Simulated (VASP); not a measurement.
Input of a VASP 6.6.1 run:

POSCAR

```
Ca3CdF8
1.0
    3.8394894788     -5.4268059868      0.0000000000
    3.8394894788      5.4268059868      0.0000000000
    0.0000000000      0.0000000000      3.8351425903
Cd F Ca
1 8 3
Direct
    0.0000000000      0.0000000000      0.0000000000
    0.3746346776      0.6253653224      0.5000000000
    0.1243384212      0.8756615788      0.5000000000
    0.8757082325      0.6261540446      0.0000000000
    0.6261540446      0.8757082325      0.0000000000
    0.3738459554      0.1242917675      0.0000000000
    0.1242917675      0.3738459554      0.0000000000
    0.8756615788      0.1243384212      0.5000000000
    0.6253653224      0.3746346776      0.5000000000
    0.5000000000      0.0000000000      0.5000000000
    0.0000000000      0.5000000000      0.5000000000
    0.5000000000      0.5000000000      0.0000000000
```

File INCAR.step1:

```
SYSTEM = Ca3CdF8
ALGO = Normal
EDIFF = 1E-5
ENCUT = 520
GGA = PE
ISIF = 2
ISMEAR = 0
KPAR = 4
LASPH = .True.
LCHARG = .False.
LREAL = .False.
LWAVE = .True.
NBANDS = 61
NELM = 80
PREC = Accurate
SIGMA = 0.01
```

File INCAR.step2:

```
SYSTEM = Ca3CdF8
AEXX = 0.25
ALGO = Normal
EDIFF = 1E-6
ENCUT = 520
GGA = PE
ISIF = 2
ISMEAR = 0
ISTART = 1
KPAR = 4
LASPH = .True.
LCHARG = .False.
LHFCALC = .True.
LREAL = .False.
LWAVE = .False.
NBANDS = 61
NELM = 80
PREC = Accurate
PRECFOCK = Fast
SIGMA = 0.01
```

File KPOINTS:

```
k-points
0
Gamma
  2 2 4
  0 0 0
```

Potentials or basis: VASP PAW PBE potentials, release 64 (Cd, F, Ca_sv).

Launch:

```console
$ cat potpaw_PBE.64/Cd/POTCAR potpaw_PBE.64/F/POTCAR potpaw_PBE.64/Ca_sv/POTCAR > POTCAR
$ cp INCAR.step1 INCAR
$ mpirun -np 4 vasp_std > vasp.out
$ cp INCAR.step2 INCAR
$ mpirun -np 4 vasp_std > vasp.out
```

Question: Predict the largest force.

Answer: 0.026 eV/Å.

Question: Estimate the band gap on the k mesh.

Answer: 8.19 eV (least direct gap 8.26 eV).

Question: Estimate the pressure.

Answer: 1.7 GPa.

Forces in eV/Å, atoms in the order of the input:
```
Cd   0.000  0.000  0.000
F    0.000 -0.001  0.000
F    0.000 -0.026  0.000
F   -0.020 -0.013  0.000
F   -0.020  0.013  0.000
F    0.020 -0.013  0.000
F    0.020  0.013  0.000
F    0.000  0.026  0.000
F    0.000  0.001  0.000
Ca   0.000  0.000  0.000
Ca   0.000  0.000  0.000
Ca   0.000  0.000  0.000
```

Caveat: the k points lie up to 0.50 Å⁻¹ apart; the PAW data sets were made with another functional, which shifts forces and pressure a little. A k mesh can miss the band edges.

Cost: the PBE0 single point behind this (12 atoms in its input) took 16 min on 4 MPI ranks of Intel Xeon Platinum 8488C (Sapphire Rapids). The host was shared, so the time is rough.
